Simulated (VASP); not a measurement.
A run of VASP 6.6.1:

File INCAR:

```
SYSTEM = AgCl
  ALGO = Normal
  EDIFF = 1E-6
  ENCUT = 520
  GGA = PS
  ISIF = 2
  ISMEAR = 0
  LASPH = .TRUE.
  LCHARG = .TRUE.
  LELF = .TRUE.
  LREAL = .FALSE.
  LVHAR = .TRUE.
  LWAVE = .FALSE.
  NBANDS = 16
  NELM = 100
  PREC = Accurate
  SIGMA = 0.02
```

The input KPOINTS:

```
k-points
0
G
  8 8 8
  0 0 0
```

Contents of POSCAR:

```
AgCl
1.0
    0.0000000000      2.7731500000      2.7731500000
    2.7731500000      0.0000000000      2.7731500000
    2.7731500000      2.7731500000      0.0000000000
Ag Cl
1 1
Direct
    0.5000000000      0.5000000000      0.5000000000
   -0.0415754647     -0.0186845284     -0.0065431008
```

Potentials or basis: VASP PAW PBE potentials, release 64 (Ag, Cl).

Command:

```console
$ cat potpaw_PBE.64/Ag/POTCAR potpaw_PBE.64/Cl/POTCAR > POTCAR
$ mpirun -np 1 vasp_std > vasp.out
```

Hardware: 1 thread of Intel(R) Xeon(R) Platinum 8259CL CPU @ 2.50GHz (Skylake/Cascade Lake), with other jobs on the host.

Estimate the wall time of this run.

Run time: 2.8 min on 1 thread of Intel(R) Xeon(R) Platinum 8259CL CPU @ 2.50GHz (Skylake/Cascade Lake) (shared host), peak memory 0.3 GiB. Counts: scf iterations 12, k points 260.
